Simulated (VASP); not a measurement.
Write the native input for VASP 6.6.1 that does the following.

- Task: single point
- Functional: PBEsol
- Potentials or basis: VASP PAW PBE potentials, release 64 (Al, H)
- Cutoff: 520 eV
- k mesh: 3 × 3 × 3
- Occupations: gaussian, width 0.15 eV
- Spin: no spin polarisation
- Dipole correction: no
- Further INCAR settings: LREAL = Auto; ALGO = Normal; EDIFF = 1e-06; NBANDS = 70

The structure of Al32H (a cell with a defect) lies in POSCAR:

```
Al32H
1.0
    8.1000000000      0.0000000000      0.0000000000
    0.0000000000      8.1000000000      0.0000000000
    0.0000000000      0.0000000000      8.1000000000
Al H
32 1
Direct
    0.4988528395     -0.0018995062     -0.0017624691
    0.7489217284      0.2484562963     -0.0004695062
    0.7489219753     -0.0006054321      0.2485935802
   -0.0011497531      0.0011459259      0.0012834568
    0.2492592593      0.2484488889     -0.0013387654
    0.5033559259      0.4960059259      0.0012514815
    0.7513149383      0.7495383951      0.0006528395
    0.2492586420     -0.0014771605      0.2485856790
    0.5005453086      0.2490676543      0.2492035802
    0.7494800000      0.4993298765      0.2508612346
    0.5033556790      0.0011160494      0.4961413580
    0.7494802469      0.2507264198      0.4994648148
    0.7513141975      0.0005182716      0.7496729630
   -0.0020139506      0.4985872840      0.0006497531
    0.2573313580      0.7290062963      0.0211556790
   -0.0024865432      0.2497650617      0.2499016049
    0.2491902469      0.4940002469      0.2561835802
    0.5033414815      0.7489314815      0.2541724691
   -0.0020129630      0.0005138272      0.4987241975
    0.2491909877      0.2560446914      0.4941386420
    0.5005385185      0.5009820988      0.5011180247
    0.7489265432      0.7506528395      0.5017237037
    0.2573314815      0.0210117284      0.7291508642
    0.5033413580      0.2540371605      0.7490669136
    0.7489267901      0.5015866667      0.7507886420
   -0.0020022222      0.7495392593      0.2516043210
   -0.0024783951      0.5002844444      0.5004209877
    0.2492580247      0.7515269136      0.5017613580
   -0.0020013580      0.2514674074      0.7496753086
    0.2492575309      0.5016244444      0.7516649383
    0.4988666667      0.7519411111      0.7520781481
   -0.0011450617      0.7489183951      0.7490559259
    0.1841555556      0.8752859259      0.8754286420
```

The input as run:

INCAR

```
SYSTEM = Al32H
  PREC = Accurate
  ENCUT = 520
  EDIFF = 1E-6
  ISMEAR = 0
  SIGMA = 0.15
  LREAL = Auto
  LASPH = .True.
  NELM = 100
  ALGO = Normal
  ISIF = 2
  LWAVE = .False.
  LCHARG = .True.
  GGA = PS
  LELF = .True.
  LVHAR = .True.
  NBANDS = 70
```

KPOINTS

```
regular mesh
0
Gamma
  3 3 3
  0 0 0
```

Potentials or basis: VASP PAW PBE potentials, release 64 (Al, H).

Command:

```bash
$ cat potpaw_PBE.64/Al/POTCAR potpaw_PBE.64/H/POTCAR > POTCAR
$ mpirun -np 1 vasp_std > vasp.out
```

Results of the run:

```yaml
Pressure: -0.9 GPa
Largest_force: 0.494 eV/Å
Band_gap_on_the_k_mesh: zero (an odd number of electrons rules out a gap without spin polarisation)
```

Caveat: the PAW data sets were made with another functional, which shifts forces and pressure a little.

Run time: 4.7 min on 1 thread of Intel(R) Xeon(R) 6975P-C (Granite Rapids), with other jobs on the host, peak memory 0.58 GiB.
